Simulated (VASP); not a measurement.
Write the native input for VASP 6.6.1 that does the following.

| Quantity | Value |
| --- | --- |
| Task | single point |
| Functional | r2SCAN |
| Potentials or basis | VASP PAW PBE potentials, release 64 (Al, Cu) |
| Cutoff | 520 eV |
| k mesh | 4 × 4 × 2 |
| Occupations | gaussian, width 0.1 eV |
| Spin | no spin polarisation |
| Dipole correction | no |
| Further INCAR settings | ALGO = Normal; EDIFF = 1e-07; NBANDS = 24 |

The system is Al3Cu2.

```
Al Cu
1.0
     4.04727    0.00740    0.02004
    -2.01722    3.48311   -0.01205
     0.02445   -0.00286    4.98070
Al Cu
3 2
Direct
  0.99914 0.99770 0.99621
  0.32394 0.61520 0.32464
  0.63611 0.32164 0.65240
  0.29369 0.65587 0.85498
  0.64885 0.29109 0.12956
```

One way to write it, as run:

POSCAR

```
Al3Cu2
1.0
    4.0472680556      0.0074024528      0.0200421321
   -2.0172233156      3.4831102312     -0.0120505430
    0.0244543287     -0.0028593368      4.9807017204
Al Cu
3 2
Direct
   -0.0008572511     -0.0022964813     -0.0037870460
    0.3239394096      0.6152035583      0.3246428018
    0.6361111384      0.3216370404      0.6524015193
    0.2936928577      0.6558659016      0.8549848793
    0.6488481480      0.2910866889      0.1295631523
```

INCAR.step1

```
  PREC = Accurate
  ENCUT = 520
  ISMEAR = 0
  SIGMA = 0.1
  LREAL = F
  LASPH = T
  NELM = 100
  NBANDS = 24
  GGA = PE
  ALGO = Normal
  EDIFF = 1E-4
  LWAVE = T
  LCHARG = F
```

INCAR.step2

```
  PREC = Accurate
  ENCUT = 520
  EDIFF = 1E-7
  ISMEAR = 0
  SIGMA = 0.1
  LREAL = F
  LASPH = T
  NELM = 100
  ALGO = Normal
  ISIF = 2
  LWAVE = F
  LCHARG = F
  METAGGA = R2SCAN
  LMIXTAU = T
  NBANDS = 24
  ISTART = 1
```

KPOINTS

```
regular mesh
0
Gamma
  4 4 2
```

Potentials or basis: VASP PAW PBE potentials, release 64 (Al, Cu).

Command:

```bash
$ cat potpaw_PBE.64/Al/POTCAR potpaw_PBE.64/Cu/POTCAR > POTCAR
$ cp INCAR.step1 INCAR
$ mpirun -np 1 vasp_std > vasp.out
$ cp INCAR.step2 INCAR
$ mpirun -np 1 vasp_std > vasp.out
```

Results of the run:

The pressure is 8.2 GPa. The largest force is 1.587 eV/Å. The band gap on the k mesh is zero (an odd number of electrons rules out a gap without spin polarisation).

Caveat: the k points lie up to 0.63 Å⁻¹ apart, too coarse for converged energies and pressures of a metal; the PAW data sets were made with another functional, which shifts forces and pressure a little.

Wall time 88 s on 1 thread of AMD EPYC 9R45 96-Core Processor (Zen 5) (shared host), peak memory 0.17 GiB.
